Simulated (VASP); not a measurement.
# SiO2 (P6_222) in VASP: notebook

Runs on SiO2. Level: r2SCAN. Tasks: single point, relaxation of shape and atoms at fixed volume.

All numbers are computed with VASP 6.6.1; they aren't measurements. Logs are shortened: lines on timing, memory, paths and dates and some standing lists are left out, and cuts for length are marked.

## (1) The cell of the first run

Symmetry: P6_222, No. 180, hexagonal system. Conventional cell: a = 5.166 Å, b = 5.166 Å, c = 5.632 Å, α = 90.00°, β = 90.00°, γ = 120.00°. Si (site symmetry 222) has 4 O at 1.63 Å within 2.2 Å. Within 2.2 Å of O (site symmetry 2) lie 2 Si at 1.63 Å.

## (2) Single point, r2SCAN (14.46 Å³/atom)

Input file POSCAR:

```
SiO2
1.0
    5.1661118335      0.0000000000      0.0000000000
   -2.5830559167      4.4739840866      0.0000000000
    0.0000000000      0.0000000000      5.6320763655
Si O
3 6
Direct
    0.5000000000      0.5000000000      0.3333333333
    0.0000000000      0.5000000000      0.6666666667
    0.5000000000      0.0000000000      0.0000000000
    0.2127797427      0.7872202573      0.8333333333
    0.4255594853      0.2127797427      0.1666666667
    0.2127797427      0.4255594853      0.5000000000
    0.7872202573      0.2127797427      0.8333333333
    0.5744405147      0.7872202573      0.1666666667
    0.7872202573      0.5744405147      0.5000000000
```

Input file INCAR.step1:

```
SYSTEM = SiO2
PREC     = Accurate       ! precision mode
ENCUT    = 660            ! plane-wave cutoff, eV
ISMEAR   = 0              ! smearing method
SIGMA    = 0.02           ! smearing width, eV
LREAL    = .FALSE.        ! projectors in reciprocal space
LASPH    = .TRUE.         ! aspherical terms in the spheres
NELM     = 120            ! most SCF steps
NBANDS   = 34             ! bands
GGA      = PE             ! functional
ALGO     = Normal         ! electronic algorithm
EDIFF    = 1E-5           ! SCF threshold, eV
LWAVE    = .TRUE.         ! write WAVECAR
LCHARG   = .FALSE.        ! write CHGCAR
GGA_COMPAT= .FALSE.
```

Input file INCAR.step2:

```
SYSTEM = SiO2
PREC     = Accurate       ! precision mode
ENCUT    = 660            ! plane-wave cutoff, eV
EDIFF    = 1E-6           ! SCF threshold, eV
ISMEAR   = 0              ! smearing method
SIGMA    = 0.02           ! smearing width, eV
LREAL    = .FALSE.        ! projectors in reciprocal space
LASPH    = .TRUE.         ! aspherical terms in the spheres
NELM     = 120            ! most SCF steps
ALGO     = Normal         ! electronic algorithm
ISIF     = 2              ! what is computed and relaxed
LWAVE    = .FALSE.        ! write WAVECAR
LCHARG   = .FALSE.        ! write CHGCAR
METAGGA  = R2SCAN         ! meta-GGA
LMIXTAU  = .TRUE.       
NBANDS   = 34             ! bands
ISTART   = 1            
GGA_COMPAT= .FALSE.
```

Input file KPOINTS:

```
Automatic mesh
0
G
  6 6 4
  0 0 0
```

Potentials or basis: VASP PAW PBE potentials, release 64 (Si, O).

The run is started by

```bash
> cat potpaw_PBE.64/Si/POTCAR potpaw_PBE.64/O/POTCAR > POTCAR
> cp INCAR.step1 INCAR
> mpirun -np 1 vasp_std > vasp.out
> cp INCAR.step2 INCAR
> mpirun -np 1 vasp_std > vasp.out
```

OUTCAR:

```text
SYSTEM = SiO2
   PREC = Accurate
   ENCUT = 660
   EDIFF = 1E-6
   ISMEAR = 0
   LREAL = .FALSE.
   LASPH = .TRUE.
   NELM = 120
   ISIF = 2
   METAGGA = R2SCAN
   ISTART = 1

 ion  position               nearest neighbor table
   1  0.500  0.500  0.333-   5 1.63   8 1.63   6 1.63   9 1.63
   2  0.000  0.500  0.667-   4 1.63   7 1.63   6 1.63   9 1.63
   3  0.500  0.000  0.000-   4 1.63   7 1.63   5 1.63   8 1.63
   4  0.213  0.787  0.833-   2 1.63   3 1.63
   5  0.426  0.213  0.167-   1 1.63   3 1.63
   6  0.213  0.426  0.500-   1 1.63   2 1.63
   7  0.787  0.213  0.833-   2 1.63   3 1.63
   8  0.574  0.787  0.167-   1 1.63   3 1.63
   9  0.787  0.574  0.500-   1 1.63   2 1.63

  LATTYP: Found a hexagonal cell.
 ALAT       =     5.1661118335
 C/A-ratio  =     1.0901963695

  Lattice vectors:

 A1 = (   5.1661118335,   0.0000000000,   0.0000000000)
 A2 = (  -2.5830559167,   4.4739840866,   0.0000000000)
 A3 = (   0.0000000000,   0.0000000000,   5.6320763655)

Analysis of symmetry for initial positions (statically):
=====================================================================
 Subroutine PRICEL returns:
 Original cell was already a primitive cell.

 Routine SETGRP: Setting up the symmetry group for a
 hexagonal supercell.

 Subroutine GETGRP returns: Found 12 space group operations
 (whereof  4 operations were pure point group operations)
 out of a pool of 24 trial point group operations.

The static configuration has the point symmetry D_2 .
 The point group associated with its full space group is D_6 .

Analysis of symmetry for dynamics (positions and initial velocities):
=====================================================================
 Subroutine PRICEL returns:
 Original cell was already a primitive cell.

 Routine SETGRP: Setting up the symmetry group for a
 hexagonal supercell.

 Subroutine GETGRP returns: Found 12 space group operations
 (whereof  4 operations were pure point group operations)
 out of a pool of 24 trial point group operations.

The dynamic configuration has the point symmetry D_2 .
 The point group associated with its full space group is D_6 .

 Subroutine INISYM returns: Found 12 space group operations
 (whereof  4 operations are pure point group operations),
 and found     1 'primitive' translations

----------------------------------------------------------------------------------------

                                     Primitive cell

  volume of cell :     130.1748

  direct lattice vectors                    reciprocal lattice vectors
     5.166111833  0.000000000  0.000000000     0.193569174  0.111757215  0.000000000
    -2.583055917  4.473984087  0.000000000     0.000000000  0.223514429  0.000000000
     0.000000000  0.000000000  5.632076365     0.000000000  0.000000000  0.177554411

  length of vectors
     5.166111833  5.166111833  5.632076365     0.223514429  0.223514429  0.177554411

  position of ions in fractional coordinates (direct lattice)
     0.500000000  0.500000000  0.333333333
     1.000000000  0.500000000  0.666666667
     0.500000000  0.000000000  0.000000000
     0.212779743  0.787220257  0.833333333
     0.425559485  0.212779743  0.166666667
     0.212779743  0.425559485  0.500000000
     0.787220257  0.212779743  0.833333333
     0.574440515  0.787220257  0.166666667
     0.787220257  0.574440515  0.500000000

  ion indices of the primitive-cell ions
   primitive index   ion index
                 1           1
                 2           2
                 3           3
                 4           4
                 5           5
                 6           6
                 7           7
                 8           8
                 9           9

----------------------------------------------------------------------------------------

 KPOINTS: Automatic mesh

Automatic generation of k-mesh.
 Grid dimensions read from file:
 generate k-points for:    6    6    4

 Generating k-lattice:

  Cartesian coordinates                     Fractional coordinates (reciprocal lattice)
     0.032261529  0.018626202  0.000000000     0.166666667 -0.000000000  0.000000000
     0.000000000  0.037252405  0.000000000     0.000000000  0.166666667  0.000000000
     0.000000000  0.000000000  0.044388603     0.000000000  0.000000000  0.250000000

  Length of vectors
     0.037252405  0.037252405  0.044388603

  Shift w.r.t. Gamma in fractional coordinates (k-lattice)
     0.000000000  0.000000000  0.000000000

 Subroutine IBZKPT returns following result:
 ===========================================

 Found     21 irreducible k-points:

 Following reciprocal coordinates:
            Coordinates               Weight
  0.000000  0.000000  0.000000      1.000000
  0.166667 -0.000000  0.000000      6.000000
  0.333333 -0.000000  0.000000      6.000000
  0.500000 -0.000000  0.000000      3.000000
  0.166667  0.166667  0.000000      6.000000
  0.333333  0.166667  0.000000     12.000000
[... 13 lines left out ...]
  0.333333  0.166667  0.500000     12.000000
  0.333333  0.333333  0.500000      2.000000
   k-points           NKPTS =     21   k-points in BZ     NKDIM =     21   number of bands    NBANDS=     34
   number of dos      NEDOS =    301   number of ions     NIONS =      9
   total plane-waves  NPLWV = 110592
   dimension x,y,z NGX =    48 NGY =   48 NGZ =   48
   dimension x,y,z NGXF=    96 NGYF=   96 NGZF=   96
   ions per type =               3   6
   NGX,Y,Z   is equivalent  to a cutoff of  15.45, 15.45, 14.17 a.u.
   NGXF,Y,Z  is equivalent  to a cutoff of  30.89, 30.89, 28.34 a.u.
 SYSTEM =  SiO2
   PREC   = accura    normal or accurate (medium, high low for compatibility)
   ISTART =      1    job   : 0-new  1-cont  2-samecut
   ICHARG =      0    charge: 1-file 2-atom 10-const
   ISPIN  =      1    spin polarized calculation?
   LNONCOLLINEAR =      F non collinear calculations
   LSORBIT =      F    spin-orbit coupling
   LASPH  =      T    aspherical Exc in radial PAW
   ENCUT  =  660.0 eV  48.51 Ry    6.96 a.u.  10.82 10.82 11.80*2*pi/ulx,y,z
   NELM   =    120;   NELMIN=  2; NELMDL=  0     # of ELM steps
   EDIFF  = 0.1E-05   stopping-criterion for ELM
   LREAL  =      F    real-space projection
   EDIFFG = 0.1E-04   stopping-criterion for IOM
   NSW    =      0    number of steps for IOM
   IBRION =     -1    ionic relax: 0-MD 1-quasi-New 2-CG
   NFREE  =      0    steps in history (QN), initial steepest desc. (CG)
   ISIF   =      2    stress and relaxation
   ISYM   =      2    0-nonsym 1-usesym 2-fastsym
   POTIM  = 0.5000    time-step for ionic-motion
   TEBEG  =    0.0;   TEEND  =   0.0 temperature during run
   PSTRESS=    0.0 pullay stress
   NELECT =      48.0000    total number of electrons
   NUPDOWN=      -1.0000    fix difference up-down
   EMIN   =  10.00;   EMAX   =-10.00  energy-range for DOS
   EFERMI =   0.00;   METHOD = LEGACY
   ISMEAR =     0;   SIGMA  =   0.02  broadening in eV -4-tet -1-fermi 0-gaus
   EFERMI_NEDOS =   21; number of points for ismear=-14 and -15
   IALGO  =     38    algorithm
   IMIX   =      4    mixing-type and parameters
     AMIX     =   0.40;   BMIX     =  1.00
     AMIX_MAG =   1.60;   BMIX_MAG =  1.00
  volume/ion in A,a.u.               =      14.46        97.61
  Fermi-wavevector in a.u.,A,eV,Ry     =   1.173941  2.218427 18.750703  1.378138
  Thomas-Fermi vector in A             =   2.310346
   LORBIT       =      0    0 simple, 1 ext, 2 COOP (PROOUT), +10 PAW based schemes
   METAGGA = R2SCAN    functional components
   LHFCALC =     F    Hartree Fock is set to
   AEXX    =    0.0000 exact exchange contribution
   IVDW    =     0    specifies the selected vdW correction
   LEPSILON=     F    determine dielectric tensor
   LRPA    =     F    only Hartree local field effects (RPA)
 non-spin polarized calculation
 Gauss-broadening in eV      SIGMA  =   0.02
  energy-cutoff  :      660.00
  volume of cell :      130.17
 maximum number of plane-waves:      5040
 NGX is ok and might be reduce to    48

 number of electron      48.0000013 magnetization

 Free energy of the ion-electron system (eV)
  ---------------------------------------------------
  ext. energy  EPLUGINS =         0.00000000
  ---------------------------------------------------
  free energy    TOTEN  =       -89.23543469 eV

  energy without entropy =      -89.23543469  energy(sigma->0) =      -89.23543469

 E-fermi :  -0.2052     XC(G=0):  -8.9217

 val. band max:       -0.3052013188   @ k =   0.5000  -0.0000   0.0000
 cond. band min:       5.7186976215   @ k =   0.0000   0.0000   0.0000
 fundamental gap:      6.0238989403
 Fermi energy:        -0.2051667242

 k-point     1 :       0.0000    0.0000    0.0000
  band No.  band energies     occupation
      1     -20.5038      2.00000
      2     -19.1396      2.00000
      3     -19.1396      2.00000
      4     -18.6598      2.00000
      5     -18.5225      2.00000
      6     -18.5225      2.00000
[... 26 lines left out ...]
     33      13.1068      0.00000
     34      13.1068      0.00000

 k-point     2 :       0.1667   -0.0000    0.0000
  band No.  band energies     occupation
      1     -20.4351      2.00000
      2     -19.2381      2.00000
      3     -19.1293      2.00000
      4     -18.6464      2.00000
      5     -18.5360      2.00000
      6     -18.5352      2.00000
[... 26 lines left out ...]
     33      13.2307      0.00000
     34      13.5401      0.00000
[... 664 lines left out ...]
     33      11.7056      0.00000
     34      11.9291      0.00000

 k-point    21 :       0.3333    0.3333    0.5000
  band No.  band energies     occupation
      1     -20.0340      2.00000
      2     -19.4362      2.00000
      3     -19.4362      2.00000
      4     -18.6523      2.00000
      5     -18.5426      2.00000
      6     -18.5426      2.00000
[... 26 lines left out ...]
     33      11.6569      0.00000
     34      11.6615      0.00000

------------------------ aborting loop because EDIFF is reached ----------------------------------------

  FORCE on cell =-STRESS in cart. coord.  units (eV):
  Direction    XX          YY          ZZ          XY          YZ          ZX
  --------------------------------------------------------------------------------------
  -------------------------------------------------------------------------------------
  Total       -6.4430742     -6.4430742     -6.4791176     -0.0000000     -0.0000000      0.0000000
  in kB      -79.3006855    -79.3006855    -79.7443035     -0.0000000     -0.0000000      0.0000000
  external PRESSURE =     -79.4485582 kB  Pullay stress =       0.0000000 kB

 VOLUME and BASIS-vectors are now :
 -----------------------------------------------------------------------------
  energy-cutoff  :      660.00
  volume of cell :      130.17
      direct lattice vectors                 reciprocal lattice vectors
     5.166111833  0.000000000  0.000000000     0.193569174  0.111757215  0.000000000
    -2.583055917  4.473984087  0.000000000     0.000000000  0.223514429  0.000000000
     0.000000000  0.000000000  5.632076365     0.000000000  0.000000000  0.177554411

 POSITION                                       TOTAL-FORCE (eV/Angst)
 -----------------------------------------------------------------------------------
      1.29153      2.23699      1.87736         0.000000     -0.000000     -0.000000
     -1.29153      2.23699      3.75472         0.000000     -0.000000      0.000000
      2.58306      0.00000      0.00000         0.000000     -0.000000     -0.000000
     -0.93419      3.52201      4.69340         0.008108     -0.004681     -0.000000
      1.64887      0.95197      0.93868         0.008108      0.004681      0.000000
      0.00000      1.90395      2.81604         0.000000      0.009362      0.000000
      3.51725      0.95197      4.69340        -0.008108      0.004681     -0.000000
      0.93419      3.52201      0.93868        -0.008108     -0.004681      0.000000
      2.58306      2.57004      2.81604        -0.000000     -0.009362     -0.000000
 -----------------------------------------------------------------------------------
    total drift:                               -0.000000      0.000000     -0.000001

  FREE ENERGIE OF THE ION-ELECTRON SYSTEM (eV)
  ---------------------------------------------------
  free  energy   TOTEN  =       -89.2354346891 eV

  energy  without entropy=      -89.2354346891  energy(sigma->0) =      -89.23543469
```

Run time: 5.2 min. Hardware: 1 thread of AMD EPYC 9R45 (Zen 5), shared host; peak memory 0.37 GiB.

Results:

```yaml
Free_energy: -89.2354 eV
Pressure: -7.9 GPa
Largest_force: 0.009 eV/Å
Band_gap_on_the_k_mesh: 6.02 eV (least direct gap 6.25 eV)
```

Forces in eV/Å, atoms in the order of the input:
```
Si   0.000  0.000  0.000
Si   0.000  0.000  0.000
Si   0.000  0.000  0.000
O    0.008 -0.005  0.000
O    0.008  0.005  0.000
O    0.000  0.009  0.000
O   -0.008  0.005  0.000
O   -0.008 -0.005  0.000
O    0.000 -0.009  0.000
```

Caveat: the cell stands under tension; the PAW data sets were made with another functional, which shifts forces and pressure a little. A k mesh can miss the band edges.

## (3) Relaxation of shape and atoms at fixed volume, r2SCAN (12.83 Å³/atom)

This run uses another cell than the first one, of 12.83 Å³/atom.

Input file POSCAR:

```
SiO2
1.0
    4.9478298446      0.0000000000      0.0000000000
   -2.4739149223      4.2849463391      0.0000000000
    0.0000000000      0.0000000000      5.4448838276
Si O
3 6
Direct
    0.5000000000      0.5000000000      0.3333333333
    0.0000000000      0.5000000000      0.6666666667
    0.5000000000      0.0000000000      0.0000000000
    0.2056282757      0.7943717243      0.8333333333
    0.4112565514      0.2056282757      0.1666666667
    0.2056282757      0.4112565514      0.5000000000
    0.7943717243      0.2056282757      0.8333333333
    0.5887434486      0.7943717243      0.1666666667
    0.7943717243      0.5887434486      0.5000000000
```

Input file INCAR.step1:

```
PREC = Accurate ; ENCUT = 660
ISMEAR = 0 ; SIGMA = 0.02
LREAL = False ; LASPH = True
NELM = 120 ; GGA = PE
ALGO = Normal ; EDIFF = 1E-5
LWAVE = True ; LCHARG = False
GGA_COMPAT = False ; IBRION = 2
ISIF = 3 ; EDIFFG = -0.005
NELMIN = 4 ; NSW = 100
```

Input file INCAR.step2:

```
PREC = Accurate ; ENCUT = 660
EDIFF = 1E-7 ; ISMEAR = 0
SIGMA = 0.02 ; LREAL = False
LASPH = True ; NELM = 120
ALGO = Normal ; ISIF = 4
LWAVE = False ; LCHARG = False
METAGGA = R2SCAN ; LMIXTAU = True
IBRION = 2 ; NSW = 50
EDIFFG = -0.01 ; ISTART = 1
GGA_COMPAT = False ; NELMIN = 4
```

Input file KPOINTS:

```
Automatic mesh
0
Gamma
  6 6 4
```

Potentials or basis: VASP PAW PBE potentials, release 64 (Si, O).

The run is started by

```bash
> cat potpaw_PBE.64/Si/POTCAR potpaw_PBE.64/O/POTCAR > POTCAR
> cp INCAR.step1 INCAR
> mpirun -np 1 vasp_std > vasp.out
> cp INCAR.step2 INCAR
> mpirun -np 1 vasp_std > vasp.out
```

Wall time 20 min (1 thread of AMD EPYC 9R45 (Zen 5), shared host); peak memory 0.32 GiB.

It converged, with:

```yaml
Free_energy: -89.1693 eV
Energy_gained_by_relaxing: 2.1 meV/atom
Ionic_steps: 6
Pressure_after_relaxing: 9.6 GPa
Band_gap_on_the_k_mesh: 6.47 eV (least direct gap 6.60 eV)
```

Forces on the atoms (eV/Å):
```
Si   0.000  0.000  0.000
Si   0.000  0.000  0.000
Si   0.000  0.000  0.000
O   -0.002  0.001  0.000
O   -0.002 -0.001  0.000
O    0.000 -0.003  0.000
O    0.002 -0.001  0.000
O    0.002  0.001  0.000
O    0.000  0.003  0.000
```

Step by step:
```csv
step,energy change (eV),largest force (eV/Å),pressure (GPa),volume (Å³)
1,0.0000,0.2636,11.44,115.44
2,-0.0143,0.1085,10.44,115.44
3,-0.0173,0.0084,9.70,115.44
4,-0.0173,0.0031,9.73,115.44
5,-0.0180,0.0015,9.70,115.44
6,-0.0188,0.0025,9.62,115.44
```

Final structure:
```
Si O
1.0
     4.92910    0.00000    0.00000
    -2.46455    4.26873    0.00000
     0.00000    0.00000    5.48633
Si O
3 6
Cartesian
  1.2323 2.1344 1.8288
  -1.2323 2.1344 3.6576
  2.4646 0.0000 0.0000
  -0.9640 3.4024 4.5719
  1.5006 0.8663 0.9144
  0.0000 1.7327 2.7432
  3.4286 0.8663 4.5719
  0.9640 3.4024 0.9144
  2.4646 2.5360 2.7432
```

Levels at points of the mesh, in eV from the valence-band top:
```
           k point  band 22  band 23  band 24  band 25  band 26  band 27
(0.00, 0.00, 0.00)    -0.53    -0.53    -0.13     6.47     9.92     9.92
(0.50, 0.00, 0.00)    -1.04    -0.41    -0.02     8.59     9.57    10.61
(0.00, 0.00, 0.50)    -0.34     0.00     0.00     8.37     8.37     9.24
(0.50, 0.00, 0.50)    -0.79    -0.71    -0.38     9.78     9.95    10.49
```

Caveat: the PAW data sets were made with another functional, which shifts forces and pressure a little.
